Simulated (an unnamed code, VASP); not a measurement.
**P: VASP beside the unnamed code**

```
P
1.0
    -1.98987    1.98987    4.24147
     1.98987   -1.98987    4.24147
     1.98987    1.98987   -4.24147
P
3
Direct
  0.37767 0.37767 0.00000
  0.75000 0.25000 0.50000
  0.62233 0.62233 0.00000
```

Alike in both runs: functional PBE; k mesh 16 × 16 × 16; occupations gaussian, width 0.1 eV; no spin polarisation.

The unnamed code relaxed the structure, and its values are those at the end. VASP's run is a single point on that final structure, the one shown.

|  | VASP | unnamed code |
| --- | --- | --- |
| version | VASP 6.6.1 | unnamed code |
| potentials or method | VASP PAW PBE potentials, release 64 (P) | scalar-relativistic, plane waves, PAW |
| plane-wave cutoff (eV) | 520 | 420 |
| valence electrons in the cell | 15 | 15 |

|  | VASP | unnamed code | unnamed code less VASP |
| --- | --- | --- | --- |
| gap on the k mesh at the Fermi level (eV) | none | none | - |
| pressure (GPa) | -0.3 | 0.0 | +0.24 |
| rms of the force components (eV/Å) | 0.017 | 0.001 | -0.0151 |

A gap of «none» marks a metal or a gap that the smearing closes. With one functional, cell and mesh, what is left measures potentials, basis and numerics.

Cost of the runs:

|  | VASP | unnamed code |
| --- | --- | --- |
| wall time | not given | 215 s |
| run on | 1 core | 1 thread |
| processor | AMD EPYC 9755 | Arm Neoverse V1 |
| launch command | `mpirun -np 1 vasp_std > vasp.out` | `dft run input.yaml --threads 1 --pin off --max-ram 2560MiB --backend cpu --events-out ev --progress --plain --runs-dir out` |

Each run was timed once on a host shared with other jobs, which can slow it. The unnamed code's time covers its whole relaxation, of 5 steps. The unnamed code was a development build.
